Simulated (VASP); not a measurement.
# Hf7SiO15 (a cell with a defect) in VASP: a series of runs

The runs below take Hf7SiO15 (a cell with a defect) through single point, relaxation of the atoms, with PBE, LDA.

All numbers are computed with VASP 6.6.1; they aren't measurements. Logs are shortened: lines on timing, memory, paths and dates and some standing lists are left out, and cuts for length are marked.

**1. The cell of the first run**

The cell holds a defect, 23 atoms: a = 7.328 Å, b = 7.328 Å, c = 7.328 Å, α = 121.07°, β = 121.07°, γ = 88.16°.

**2. Single point, PBE**

File INCAR:

```
SYSTEM = Hf7SiO15
ALGO = Normal
EDIFF = 1E-6
ENCUT = 520
GGA = PE
GGA_COMPAT = .False.
ISIF = 2
ISMEAR = -1
LASPH = .True.
LCHARG = .True.
LELF = .True.
LREAL = .False.
LVHAR = .True.
LWAVE = .False.
NBANDS = 99
NELECT = 162.0
NELM = 120
PREC = Accurate
SIGMA = 0.01
```

File KPOINTS:

```
Automatic mesh
0
Gamma
  1 1 1
  0.25 0.25 0.25
```

File POSCAR:

```
Hf7SiO15
1.0
   -3.6047748000      3.6047748000      5.2647067900
    3.6047748000     -3.6047748000      5.2647067900
    3.6047748000      3.6047748000     -5.2647067900
Hf Si O
7 1 15
Direct
   -0.0041299880      0.0085070634      0.4889866385
   -0.0452471170      0.4999843954     -0.0436780153
    0.4826206686      0.0056769506     -0.0214668635
    0.0277825275      0.0092085703      0.0114294432
    0.0277235910      0.5178155860      0.5200117121
    0.5118037206      0.0092418432      0.5103254269
    0.5118091718      0.5030318133      0.0040548113
    0.4811820782      0.5015763055      0.4811403624
    0.1263603921      0.3594478299      0.7704110238
    0.1262988434      0.8575353839      0.2684226943
    0.5366056054      0.7810563966      0.6329616364
    0.4379330378      0.1561693486      0.7833020533
    0.5366266809      0.4051815672      0.2570988517
    0.8529611605      0.1303623687      0.2242579629
    0.9289210211      0.6601757668      0.7702436613
    0.2035700225      0.3909965881      0.3140691516
    0.1234217337      0.9029662072      0.7220739496
    0.6057177372      0.4177408426      0.6895737145
    0.6665176360      0.8518114651      0.3162435941
    0.3648217139      0.0465740750      0.2043764464
    0.3647752259      0.6619894661      0.8197489243
    0.8553625266      0.1577955191      0.8081348340
    0.8553701809      0.5487457735      0.1991154459
```

Potentials or basis: VASP PAW PBE potentials, release 64 (Hf_pv, Si, O).

Command:

```sh
$ cat potpaw_PBE.64/Hf_pv/POTCAR potpaw_PBE.64/Si/POTCAR potpaw_PBE.64/O/POTCAR > POTCAR
$ mpirun -np 1 vasp_std > vasp.out
```

OUTCAR:

```text
SYSTEM = Hf7SiO15
   EDIFF = 1E-6
   ENCUT = 520
   GGA = PE
   ISIF = 2
   ISMEAR = -1
   LASPH = .True.
   LREAL = .False.
   NELECT = 162.0
   NELM = 120
   PREC = Accurate

 ion  position               nearest neighbor table
   1  0.996  0.009  0.489-  17 2.01  19 2.07   9 2.10  10 2.11  14 2.30  12 2.63  22 2.74  23 2.74
                             3 3.53   2 3.61   2 3.61   5 3.63   4 3.63   6 3.63   7 3.63   3 3.68
   2  0.955  0.500  0.956-  18 2.11  23 2.12  22 2.12  15 2.16   9 2.18  10 2.18  16 2.82   8 3.43
                             7 3.44   6 3.44   4 3.57   5 3.57   1 3.61   1 3.61   5 3.81   4 3.81
   3  0.483  0.006  0.979-  12 2.12  20 2.13  21 2.13  17 2.14  14 2.20  13 2.44  11 2.44   4 3.46
                             5 3.46   1 3.53   6 3.56   7 3.56   1 3.68   7 3.78   6 3.78
   4  0.028  0.009  0.011-  20 2.05  15 2.08  22 2.16  16 2.30  17 2.32  14 2.33  10 2.45   3 3.46
                             8 3.47   5 3.54   6 3.54   2 3.57   1 3.63   5 3.67   6 3.67   1 3.71
   5  0.028  0.518  0.520-  21 2.05  15 2.08  23 2.15  16 2.30  17 2.32  14 2.33   9 2.45   3 3.46
                             8 3.47   4 3.54   7 3.54   2 3.57   1 3.63   4 3.67   7 3.67   1 3.71
   6  0.512  0.009  0.510-  12 2.08  22 2.08  20 2.09  19 2.13  11 2.24  10 2.31  18 2.51   2 3.44
                             4 3.54   3 3.56   7 3.56   1 3.63   7 3.65   4 3.67   1 3.70   3 3.78
   7  0.512  0.503  0.004-  12 2.08  23 2.08  21 2.09  19 2.13  13 2.24   9 2.31  18 2.51   2 3.44
                             5 3.54   3 3.56   6 3.56   1 3.63   6 3.65   5 3.67   1 3.70   3 3.78
   8  0.481  0.502  0.481-  16 1.68  11 1.68  13 1.68  18 1.74   2 3.43   4 3.47   5 3.47
   9  0.126  0.359  0.770-   1 2.10   2 2.18   7 2.31   5 2.45
  10  0.126  0.858  0.268-   1 2.11   2 2.18   6 2.31   4 2.45
  11  0.537  0.781  0.633-   8 1.68   6 2.24   3 2.44
  12  0.438  0.156  0.783-   6 2.08   7 2.08   3 2.12   1 2.63
  13  0.537  0.405  0.257-   8 1.68   7 2.24   3 2.44
  14  0.853  0.130  0.224-   3 2.20   1 2.30   5 2.33   4 2.33
  15  0.929  0.660  0.770-   4 2.08   5 2.08   2 2.16
  16  0.204  0.391  0.314-   8 1.68   4 2.30   5 2.30   2 2.82
  17  0.123  0.903  0.722-   1 2.01   3 2.14   4 2.32   5 2.32
  18  0.606  0.418  0.690-   8 1.74   2 2.11   7 2.51   6 2.51
  19  0.667  0.852  0.316-   1 2.07   7 2.13   6 2.13
  20  0.365  0.047  0.204-   4 2.05   6 2.09   3 2.13
  21  0.365  0.662  0.820-   5 2.05   7 2.09   3 2.13
  22  0.855  0.158  0.808-   6 2.08   2 2.12   4 2.16   1 2.74
  23  0.855  0.549  0.199-   7 2.08   2 2.12   5 2.15   1 2.74

  LATTYP: Found a body centered tetragonal cell.
 ALAT       =     7.2095496000
 C/A-ratio  =     1.4604814675

  Lattice vectors:

 A1 = (  -3.6047748000,   3.6047748000,   5.2647067900)
 A2 = (   3.6047748000,  -3.6047748000,   5.2647067900)
 A3 = (   3.6047748000,   3.6047748000,  -5.2647067900)

Analysis of symmetry for initial positions (statically):
=====================================================================
 Subroutine PRICEL returns:
 Original cell was already a primitive cell.

 Routine SETGRP: Setting up the symmetry group for a
 body centered tetragonal supercell.

 Subroutine GETGRP returns: Found  1 space group operations
 (whereof  1 operations were pure point group operations)
 out of a pool of 16 trial point group operations.

The static configuration has the point symmetry C_1 .

Analysis of symmetry for dynamics (positions and initial velocities):
=====================================================================
 Subroutine PRICEL returns:
 Original cell was already a primitive cell.

 Routine SETGRP: Setting up the symmetry group for a
 body centered tetragonal supercell.

 Subroutine GETGRP returns: Found  1 space group operations
 (whereof  1 operations were pure point group operations)
 out of a pool of 16 trial point group operations.

The dynamic configuration has the point symmetry C_1 .

 Subroutine INISYM returns: Found  1 space group operations
 (whereof  1 operations are pure point group operations),
 and found     1 'primitive' translations

----------------------------------------------------------------------------------------

                                     Primitive cell

  volume of cell :     273.6469

  direct lattice vectors                    reciprocal lattice vectors
    -3.604774800  3.604774800  5.264706790     0.000000000  0.138704920  0.094972051
     3.604774800 -3.604774800  5.264706790     0.138704920  0.000000000  0.094972051
     3.604774800  3.604774800 -5.264706790     0.138704920  0.138704920  0.000000000

  length of vectors
     7.328433687  7.328433687  7.328433687     0.168103377  0.168103377  0.196158379

  position of ions in fractional coordinates (direct lattice)
     0.995870012  0.008507063  0.488986639
     0.954752883  0.499984395  0.956321985
     0.482620669  0.005676951  0.978533136
     0.027782528  0.009208570  0.011429443
     0.027723591  0.517815586  0.520011712
     0.511803721  0.009241843  0.510325427
[... 15 lines left out ...]
     0.855362527  0.157795519  0.808134834
     0.855370181  0.548745774  0.199115446

  ion indices of the primitive-cell ions
   primitive index   ion index
                 1           1
                 2           2
                 3           3
                 4           4
                 5           5
                 6           6
[... 15 lines left out ...]
                22          22
                23          23

----------------------------------------------------------------------------------------

 KPOINTS: Automatic mesh

Automatic generation of k-mesh.
 Grid dimensions read from file:
 generate k-points for:    1    1    1

 Generating k-lattice:

  Cartesian coordinates                     Fractional coordinates (reciprocal lattice)
     0.000000000  0.138704920  0.094972051     1.000000000 -0.000000000  0.000000000
     0.138704920  0.000000000  0.094972051    -0.000000000  1.000000000  0.000000000
     0.138704920  0.138704920  0.000000000     0.000000000  0.000000000  1.000000000

  Length of vectors
     0.168103377  0.168103377  0.196158379

  Shift w.r.t. Gamma in fractional coordinates (k-lattice)
     0.250000000  0.250000000  0.250000000

 Subroutine IBZKPT returns following result:
 ===========================================

 Found      1 irreducible k-points:

 Following reciprocal coordinates:
            Coordinates               Weight
  0.250000  0.250000  0.250000      2.000000
   k-points           NKPTS =      1   k-points in BZ     NKDIM =      1   number of bands    NBANDS=     99
   number of dos      NEDOS =    301   number of ions     NIONS =     23
   total plane-waves  NPLWV = 175616
   dimension x,y,z NGX =    56 NGY =   56 NGZ =   56
   dimension x,y,z NGXF=   112 NGYF=  112 NGZF=  112
   ions per type =               7   1  15
   NGX,Y,Z   is equivalent  to a cutoff of  12.70, 12.70, 12.70 a.u.
   NGXF,Y,Z  is equivalent  to a cutoff of  25.41, 25.41, 25.41 a.u.
 SYSTEM =  Hf7SiO15
   PREC   = accura    normal or accurate (medium, high low for compatibility)
   ISTART =      0    job   : 0-new  1-cont  2-samecut
   ICHARG =      2    charge: 1-file 2-atom 10-const
   ISPIN  =      1    spin polarized calculation?
   LNONCOLLINEAR =      F non collinear calculations
   LSORBIT =      F    spin-orbit coupling
   LASPH  =      T    aspherical Exc in radial PAW
   ENCUT  =  520.0 eV  38.22 Ry    6.18 a.u.  13.63 13.63 13.63*2*pi/ulx,y,z
   NELM   =    120;   NELMIN=  2; NELMDL= -5     # of ELM steps
   EDIFF  = 0.1E-05   stopping-criterion for ELM
   LREAL  =      F    real-space projection
[... 7 lines left out ...]
   TEBEG  =    0.0;   TEEND  =   0.0 temperature during run
   PSTRESS=    0.0 pullay stress
   NELECT =     162.0000    total number of electrons
   NUPDOWN=      -1.0000    fix difference up-down
   EMIN   =  10.00;   EMAX   =-10.00  energy-range for DOS
   EFERMI =   0.00;   METHOD = LEGACY
   ISMEAR =    -1;   SIGMA  =   0.01  broadening in eV -4-tet -1-fermi 0-gaus
   EFERMI_NEDOS =   21; number of points for ismear=-14 and -15
   IALGO  =     38    algorithm
   IMIX   =      4    mixing-type and parameters
     AMIX     =   0.40;   BMIX     =  1.00
     AMIX_MAG =   1.60;   BMIX_MAG =  1.00
  volume/ion in A,a.u.               =      11.90        80.29
  Fermi-wavevector in a.u.,A,eV,Ry     =   1.374621  2.597657 25.709341  1.889583
  Thomas-Fermi vector in A             =   2.500031
   LORBIT       =      0    0 simple, 1 ext, 2 COOP (PROOUT), +10 PAW based schemes
   GGA     = PE    functional components
   LHFCALC =     F    Hartree Fock is set to
   AEXX    =    0.0000 exact exchange contribution
   IVDW    =     0    specifies the selected vdW correction
   LEPSILON=     F    determine dielectric tensor
   LRPA    =     F    only Hartree local field effects (RPA)
 non-spin polarized calculation
  energy-cutoff  :      520.00
  volume of cell :      273.65
 maximum number of plane-waves:      7352
 NGX is ok and might be reduce to    54
   NGX = 27   NGY = 27   NGZ = 27

 number of electron     162.0000000 magnetization

 Free energy of the ion-electron system (eV)
  ---------------------------------------------------
  ext. energy  EPLUGINS =         0.00000000
  ---------------------------------------------------
  free energy    TOTEN  =      -237.23941228 eV

  energy without entropy =     -237.23941228  energy(sigma->0) =     -237.23941228

 E-fermi :   3.3138     XC(G=0): -11.1328

 val. band max:        2.9838570130   @ k =   0.2500   0.2500   0.2500
 cond. band min:       6.9540982181   @ k =   0.2500   0.2500   0.2500
 fundamental gap:      3.9702412051
 Fermi energy:         3.3137981649

 k-point     1 :       0.2500    0.2500    0.2500
  band No.  band energies     occupation
      1     -26.6105      2.00000
      2     -26.5746      2.00000
      3     -26.5621      2.00000
      4     -26.5516      2.00000
      5     -26.5203      2.00000
      6     -26.5167      2.00000
[... 85 lines left out ...]
     92       8.6559      0.00000
     93       8.7889      0.00000
 [bands above 93 left out]

------------------------ aborting loop because EDIFF is reached ----------------------------------------

  FORCE on cell =-STRESS in cart. coord.  units (eV):
  Direction    XX          YY          ZZ          XY          YZ          ZX
  --------------------------------------------------------------------------------------
  -------------------------------------------------------------------------------------
  Total      -28.9013058    -32.3550472    -42.4459969     -0.0086059      6.4627574      0.0009937
  in kB     -169.2145064   -189.4358466   -248.5174356     -0.0503870     37.8388546      0.0058182
  external PRESSURE =    -202.3892628 kB  Pullay stress =       0.0000000 kB

 VOLUME and BASIS-vectors are now :
 -----------------------------------------------------------------------------
  energy-cutoff  :      520.00
  volume of cell :      273.65
      direct lattice vectors                 reciprocal lattice vectors
    -3.604774800  3.604774800  5.264706790     0.000000000  0.138704920  0.094972051
     3.604774800 -3.604774800  5.264706790     0.138704920  0.000000000  0.094972051
     3.604774800  3.604774800 -5.264706790     0.138704920  0.138704920  0.000000000

 POSITION                                       TOTAL-FORCE (eV/Angst)
 -----------------------------------------------------------------------------------
     -1.79653      5.32191      2.71338        -0.001044      0.046654     -0.056108
      1.80799      5.08666      2.62401        -0.000056     -0.086408     -0.072258
      1.80812      5.24667     -2.58095        -0.000878     -0.120070     -0.094213
     -0.02575      0.10816      0.13457        -0.077060      0.050912      0.068663
      3.64120      0.10785      0.13439         0.078460      0.052110      0.068836
      0.02799      3.65123      0.05644         0.037092      0.045276      0.020932
[... 15 lines left out ...]
      0.39857      5.42772      1.07939         0.022809     -0.045326     -0.001180
     -0.38755      1.82308      6.34397        -0.022920     -0.045205      0.000045
 -----------------------------------------------------------------------------------
    total drift:                               -0.000173     -0.000332     -0.000182

  FREE ENERGIE OF THE ION-ELECTRON SYSTEM (eV)
  ---------------------------------------------------
  free  energy   TOTEN  =      -237.2394122848 eV

  energy  without entropy=     -237.2394122848  energy(sigma->0) =     -237.23941228
```

Run time: 2.8 min. Hardware: 1 thread of Intel Xeon 8481C, shared host; peak memory 0.43 GiB.

What came out:

- Free energy: -237.2394 eV
- Largest force: 0.162 eV/Å

Forces in eV/Å, atoms in the order of the input:
```
Hf  -0.001  0.047 -0.056
Hf   0.000 -0.086 -0.072
Hf  -0.001 -0.120 -0.094
Hf  -0.077  0.051  0.069
Hf   0.078  0.052  0.069
Hf   0.037  0.045  0.021
Hf  -0.036  0.044  0.020
Si   0.000  0.045 -0.019
O   -0.010 -0.019 -0.024
O    0.011 -0.019 -0.025
O    0.114 -0.058  0.099
O    0.000  0.034  0.036
O   -0.114 -0.058  0.098
O   -0.001  0.008 -0.022
O    0.000  0.068  0.055
O    0.001 -0.084 -0.137
O    0.000  0.007  0.062
O    0.000  0.159 -0.009
O   -0.001  0.020 -0.011
O   -0.026 -0.022 -0.029
O    0.027 -0.022 -0.028
O    0.023 -0.045 -0.001
O   -0.023 -0.045  0.000
```

Levels at points of the mesh, in eV from the Fermi level:
```
           k point  band 78  band 79  band 80  band 81  band 82  band 83  band 84  band 85
(0.25, 0.25, 0.25)    -0.68    -0.63    -0.43    -0.33     3.64     4.03     4.34     4.62
```

Caveat: the k points lie up to 1.06 Å⁻¹ apart, too coarse for converged energies, forces and pressures; the cell carries a net charge on a neutralising background, which shifts energy and pressure; the cell is charged against a uniform background, so pressure and absolute levels hang on convention; spin-orbit coupling is left out, which moves the levels of the heavy elements.

**3. Single point, LDA**

File INCAR:

```
PREC = Accurate ; ENCUT = 520
EDIFF = 1E-6 ; ISMEAR = -1
SIGMA = 0.01 ; LREAL = F
LASPH = T ; NELM = 120
ALGO = Normal ; ISIF = 2
LWAVE = F ; LCHARG = T
GGA = CA ; LELF = T
LVHAR = T ; NBANDS = 99
NELECT = 162.0 ; GGA_COMPAT = F
```

KPOINTS is that of step 2.

File POSCAR:

```
Hf7SiO15
1.0
   -3.6047748000      3.6047748000      5.2647067900
    3.6047748000     -3.6047748000      5.2647067900
    3.6047748000      3.6047748000     -5.2647067900
Hf Si O
7 1 15
Direct
   -0.0099390300      0.0035745300      0.4832384900
   -0.0510561600      0.4950518600     -0.0494261600
    0.4768116300      0.0007444100     -0.0272150100
    0.0219734900      0.0042760300      0.0056813000
    0.0219145500      0.5128830500      0.5142635700
    0.5059946800      0.0043093100      0.5045772800
    0.5060001300      0.4980992800     -0.0016933300
    0.4753730400      0.4966437700      0.4753922200
    0.1205513500      0.3545152900      0.7646628800
    0.1204898000      0.8526028500      0.2626745500
    0.5307965700      0.7761238600      0.6272134900
    0.4321240000      0.1512368100      0.7775539100
    0.5308176400      0.4002490300      0.2513507100
    0.8471521200      0.1254298300      0.2185098200
    0.9231119800      0.6552432300      0.7644955200
    0.1977609800      0.3860640500      0.3083210100
    0.1176126900      0.8980336700      0.7163258100
    0.5999087000      0.4128083100      0.6838255700
    0.6607086000      0.8468789300      0.3104954500
    0.3590126700      0.0416415400      0.1986283000
    0.3589661900      0.6570569300      0.8140007800
    0.8495534900      0.1528629800      0.8023866900
    0.8495611400      0.5438132400      0.1933673000
```

Potentials or basis: VASP PAW LDA potentials, release 64 (Hf_pv, Si, O).

Command:

```sh
$ cat potpaw_LDA.64/Hf_pv/POTCAR potpaw_LDA.64/Si/POTCAR potpaw_LDA.64/O/POTCAR > POTCAR
$ mpirun -np 1 vasp_std > vasp.out
```

Run time: 55 s. Hardware: 1 thread of Intel Xeon 8481C, shared host; peak memory 0.33 GiB.

Results (log left out):

- Free energy: -256.2880 eV
- Largest force: 0.363 eV/Å

Forces on the atoms (eV/Å):
```
Hf  -0.001  0.119 -0.129
Hf   0.000 -0.308 -0.192
Hf  -0.001 -0.315 -0.180
Hf  -0.196  0.164  0.175
Hf   0.196  0.165  0.175
Hf   0.131  0.120  0.089
Hf  -0.130  0.118  0.088
Si   0.000  0.007 -0.030
O   -0.069 -0.086 -0.073
O    0.069 -0.086 -0.073
O    0.102 -0.115  0.065
O    0.000  0.117  0.052
O   -0.103 -0.115  0.064
O    0.000  0.030 -0.021
O    0.000  0.234  0.154
O    0.001  0.026 -0.166
O    0.001  0.029  0.132
O    0.000  0.264  0.063
O   -0.001  0.076  0.021
O   -0.073 -0.103 -0.104
O    0.073 -0.103 -0.103
O    0.062 -0.119 -0.004
O   -0.062 -0.119 -0.003
```

Levels at points of the mesh, in eV from the Fermi level:
```csv
k point,band 78,band 79,band 80,band 81,band 82,band 83,band 84,band 85
"(0.25, 0.25, 0.25)",-0.65,-0.60,-0.40,-0.30,3.51,3.91,4.21,4.51
```

Caveat: the k points lie up to 1.06 Å⁻¹ apart, too coarse for converged energies, forces and pressures; the cell carries a net charge on a neutralising background, which shifts energy and pressure; the cell is charged against a uniform background, so pressure and absolute levels hang on convention; spin-orbit coupling is left out, which moves the levels of the heavy elements.

**4. Single point, PBE**

File INCAR:

```
SYSTEM = Hf7SiO15
ALGO = Normal
EDIFF = 1E-6
ENCUT = 520
GGA = PE
GGA_COMPAT = .FALSE.
ISIF = 2
ISMEAR = -1
LASPH = .TRUE.
LCHARG = .FALSE.
LREAL = .FALSE.
LWAVE = .FALSE.
NBANDS = 99
NELECT = 162.0
NELM = 120
PREC = Accurate
SIGMA = 0.01
```

File KPOINTS:

```
Automatic mesh
0
Gamma
  2 2 2
  0.5 0.5 0.5
```

POSCAR is that of step 3.

Potentials or basis: VASP PAW PBE potentials, release 64 (Hf_pv, Si, O).

Command:

```sh
$ cat potpaw_PBE.64/Hf_pv/POTCAR potpaw_PBE.64/Si/POTCAR potpaw_PBE.64/O/POTCAR > POTCAR
$ mpirun -np 1 vasp_std > vasp.out
```

It took 4 min on 1 thread of Oxide Virtual Turin-like, shared host; peak memory 0.43 GiB.

Results (log left out):

- Free energy: -236.4939 eV
- Largest force: 0.373 eV/Å

Forces on the atoms (eV/Å):
```
Hf  -0.001  0.041 -0.091
Hf   0.000 -0.175  0.183
Hf  -0.001  0.060 -0.276
Hf  -0.005  0.036  0.278
Hf   0.006  0.037  0.279
Hf   0.047 -0.058  0.098
Hf  -0.046 -0.059  0.097
Si   0.000 -0.047 -0.053
O   -0.085 -0.032 -0.038
O    0.085 -0.032 -0.039
O    0.181 -0.111  0.250
O    0.000  0.063 -0.011
O   -0.181 -0.110  0.249
O   -0.001  0.007  0.058
O    0.001  0.149 -0.148
O    0.001 -0.134 -0.176
O    0.001  0.079 -0.116
O    0.000  0.358 -0.106
O   -0.001  0.077 -0.001
O   -0.019 -0.042 -0.066
O    0.019 -0.041 -0.065
O   -0.026 -0.034 -0.153
O    0.026 -0.033 -0.152
```

Levels at points of the mesh, in eV from the Fermi level:
| k point | band 79 | band 80 | band 81 | band 82 | band 83 | band 84 |
| --- | --- | --- | --- | --- | --- | --- |
| (0.25, 0.25, 0.25) | -0.84 | -0.65 | -0.55 | 3.39 | 3.78 | 4.08 |

Caveat: the cell carries a net charge on a neutralising background, which shifts energy and pressure; the cell is charged against a uniform background, so pressure and absolute levels hang on convention; spin-orbit coupling is left out, which moves the levels of the heavy elements.

(Part 1 of 2 ends here.)
